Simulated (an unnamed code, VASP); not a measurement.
## GaP in VASP and in the unnamed code

Contents of INCAR:

```
SYSTEM = GaP
  PREC = Accurate
  ENCUT = 500
  EDIFF = 1E-6
  ISMEAR = 0
  SIGMA = 0.02
  LREAL = .False.
  LASPH = .True.
  NELM = 120
  ALGO = Normal
  ISIF = 2
  LWAVE = .False.
  LCHARG = .True.
  LELF = .True.
  LVHAR = .True.
  NBANDS = 16
  GGA_COMPAT = .False.
```

The input KPOINTS:

```
Automatic mesh
0
Gamma
  8 8 8
  0 0 0
```

POSCAR

```
GaP
1.0
    0.0000000000      2.6684781897      2.6684781897
    2.6684781897      0.0000000000      2.6684781897
    2.6684781897      2.6684781897      0.0000000000
Ga P
1 1
Direct
    0.0000000000      0.0000000000      0.0000000000
    0.7500000000      0.7500000000      0.7500000000
```

Input for the unnamed code:

```yaml
crystal:
  lattice:
    - [0.0, 2.6684781897, 2.6684781897]
    - [2.6684781897, 0.0, 2.6684781897]
    - [2.6684781897, 2.6684781897, 0.0]
  atoms:
    - { symbol: Ga, position: [0.0, 0.0, 0.0] }
    - { symbol: P, position: [0.75, 0.75, 0.75] }
basis:
  ecutwfc: 420
kpoints:
  mp_grid: { grid: [8, 8, 8] }
hamiltonian:
  xc: lda
  pseudopotentials: { kind: paw, paw: { folder: soft_1 } }
scf:
  occupations: { method: gaussian, width: 0.02 }
output:
  forces: true
  stress: true
  eigenvalues: true
```

Alike in both runs: task single point; functional LDA; k mesh 8 × 8 × 8; occupations gaussian, width 0.02 eV; no spin polarisation.

```csv
,VASP,unnamed code
version,VASP 6.6.1,unnamed code
potentials or method,"VASP PAW LDA potentials, release 64 (Ga_d, P), cutoff 500 eV","scalar-relativistic, plane waves, PAW"
valence electrons in the cell,18,18
```

|  | VASP | unnamed code | unnamed code less VASP |
| --- | --- | --- | --- |
| gap on the k mesh at the Fermi level (eV) | 1.36 | 1.37 | +0.001 |
| least direct gap on the mesh (eV) | 2.17 | 2.14 | -0.030 |
| pressure (GPa) | 3.0 | 2.9 | -0.07 |

LDA's correlation is that of Perdew and Zunger in VASP and of Perdew and Wang (1992) in the unnamed code.

Time and hardware:

|  | VASP | unnamed code |
| --- | --- | --- |
| wall time | not given | 0.61 s |
| run on | 1 core | 4 threads |
| processor | Intel Xeon 8259CL | Intel Xeon Platinum 8488C (Sapphire Rapids) |
| launch command | `mpirun -np 1 vasp_std > vasp.out` | `dft run input.yaml --threads 4 --pin off --max-ram 10240MiB --backend cpu --events-out ev --progress --plain --runs-dir out` |

Each run was timed once on a shared host, so it is rough. A run may also have computed things that aren't shown. The unnamed code was a development build. These times show the scale of the cost.
